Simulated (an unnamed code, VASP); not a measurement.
One calculation of Sn, two programs

The input INCAR:

```
PREC     = Accurate       # precision mode
ENCUT    = 600            # plane-wave cutoff, eV
EDIFF    = 1E-7           # SCF threshold, eV
ISMEAR   = 0              # smearing method
SIGMA    = 0.1            # smearing width, eV
LREAL    = F              # projectors in reciprocal space
LASPH    = T              # aspherical terms in the spheres
NELM     = 80             # most SCF steps
ALGO     = Normal         # electronic algorithm
ISIF     = 3              # what is computed and relaxed
LWAVE    = F              # write WAVECAR
LCHARG   = F              # write CHGCAR
GGA      = PE             # functional
IBRION   = 2              # ionic algorithm
NSW      = 90             # ionic steps
EDIFFG   = -0.04          # ionic threshold
```

Contents of KPOINTS:

```
Automatic mesh
0
Gamma
  6 6 6
```

Contents of POSCAR:

```
Sn
1.0
    3.2836297500      0.0000000000      0.0000000000
    0.0000000000      3.4044316000      0.0000000000
    0.0000000000      0.0000000000      2.8655869200
Sn
2
Direct
    0.0000000000      0.0000000000      0.6502296600
    0.5000000000      0.5000000000      0.3497703400
```

Input for the unnamed code:

```yaml
crystal:
  lattice:
    - [3.28362975, 0.0, 0.0]
    - [0.0, 3.4044316, 0.0]
    - [0.0, 0.0, 2.86558692]
  atoms:
    - { symbol: Sn, position: [0.0, 0.0, 0.65022966] }
    - { symbol: Sn, position: [0.5, 0.5, 0.34977034] }
basis:
  ecutwfc: 420
kpoints:
  mp_grid: { grid: [6, 6, 6] }
hamiltonian:
  xc: pbe
scf:
  occupations: { method: gaussian, width: 0.1 }
  lower_state_search: "off"
output:
  forces: true
  stress: true
  eigenvalues: true
relax:
  adjacent_minimum: "off"
  f_tol: 0.04
  max_steps: 70
  cell: { stress_tol: 0.4 }
```

Alike in both runs: task relaxation of cell and atoms; functional PBE; k mesh 6 × 6 × 6; occupations gaussian, width 0.1 eV; no spin polarisation.

|  | VASP | unnamed code |
| --- | --- | --- |
| version | VASP 6.6.1 | unnamed code |
| potentials or method | VASP PAW PBE potentials, release 64 (Sn_d), cutoff 600 eV | scalar-relativistic, plane waves, PAW |
| valence electrons in the cell | 28 | 28 |

```csv
,VASP,unnamed code,unnamed code less VASP
"gap on the k mesh at the Fermi level, each at its own relaxed structure (eV)",none,none,-
relaxed volume (Å³/atom),27.60,27.54,-0.064
relaxed cell length with the largest relative difference (Å),3.904,3.898,-0.0067
```

A gap of «none» marks a metal or a gap that the smearing closes.

The k mesh is coarse, so the values compare programs but aren't converged. Noted on VASP's run: the volume moved by over 15 %; too few bands were computed for a metal, which touches its energy and stress.

Run times:

|  | unnamed code | VASP |
| --- | --- | --- |
| wall time | 82 s | not given |
| run on | 1 thread | 1 core |
| processor | Intel Xeon at 2.5 GHz (Skylake/Cascade Lake) | Intel Xeon 6975P-C (Granite Rapids) |
| launch command | `dft run input.yaml --threads 1 --pin off --max-ram 2560MiB --backend cpu --events-out ev --progress --plain --runs-dir out` | `mpirun -np 1 vasp_std > vasp.out` |

Each time is that of a single run on a shared host, so it is rough. The unnamed code's time covers its whole relaxation, of 14 steps. The unnamed code was a development build. These times show the scale of the cost.
